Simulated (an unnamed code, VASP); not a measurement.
**Lu: VASP beside the unnamed code**

Contents of INCAR:

```
ALGO     = Normal         # electronic algorithm
EDIFF    = 1E-7           # SCF threshold, eV
ENCUT    = 520            # plane-wave cutoff, eV
GGA      = CA             # functional
ISIF     = 2              # what is computed and relaxed
ISMEAR   = -1             # smearing method
LASPH    = T              # aspherical terms in the spheres
LCHARG   = F              # write CHGCAR
LREAL    = F              # projectors in reciprocal space
LWAVE    = F              # write WAVECAR
NBANDS   = 18             # bands
NELM     = 60             # most SCF steps
PREC     = Accurate       # precision mode
SIGMA    = 0.1            # smearing width, eV
```

KPOINTS

```
k-points
0
Gamma
  14 14 14
```

Contents of POSCAR:

```
Lu
1.0
   -1.6461482348      1.6461482348      1.6461482348
    1.6461482348     -1.6461482348      1.6461482348
    1.6461482348      1.6461482348     -1.6461482348
Lu
1
Direct
    0.0000000000      0.0000000000      0.0000000000
```

Input for the unnamed code:

```yaml
crystal:
  lattice:
    - [-1.6461482348, 1.6461482348, 1.6461482348]
    - [1.6461482348, -1.6461482348, 1.6461482348]
    - [1.6461482348, 1.6461482348, -1.6461482348]
  atoms:
    - { symbol: Lu, position: [0.0, 0.0, 0.0] }
kpoints:
  mp_grid: { grid: [14, 14, 14] }
scf:
  occupations: { method: fermi_dirac, width: 0.1 }
hamiltonian:
  xc: lda
  pseudopotentials: { kind: all_electron, lapw: { basis_error: 0.001 } }
output:
  forces: true
  stress: true
  eigenvalues: true
  populations: true
```

Change from the starting cell: volume scaled by 0.68, LAPW.

Alike in both runs: task single point; functional LDA; k mesh 14 × 14 × 14; occupations fermi-dirac, width 0.1 eV; no spin polarisation.

```csv
,VASP,unnamed code
version,VASP 6.6.1,unnamed code
potentials or method,"VASP PAW PBE potentials, release 64 (Lu), cutoff 520 eV","all-electron LAPW, scalar-relativistic"
```

The unnamed code gave:

| Property | Result |
| --- | --- |
| pressure (GPa) | 36.0 |

**Question.** What did VASP give for the same quantities?

**Answer.** Pressure (GPa): 37.2.

VASP's potentials were made for PBE, not for LDA. LDA's correlation is that of Perdew and Zunger in VASP and of Perdew and Wang (1992) in the unnamed code. Both programs put the cell under a high pressure, so it lies far from rest at this level. The unnamed code ran all-electron here, and VASP with PAW potentials.

Spin-orbit coupling is off throughout.

How long it took:

- unnamed code: 15 s of wall time on 1 thread of an Arm Neoverse V2, started by `dft run input.yaml --threads 1 --pin off --max-ram 2048MiB --backend cpu --events-out ev --progress --plain --runs-dir out`.

Each run was timed once on a shared host, so it is rough. A time includes anything else that the run computed. The unnamed code was a development build. These times show the scale of the cost.
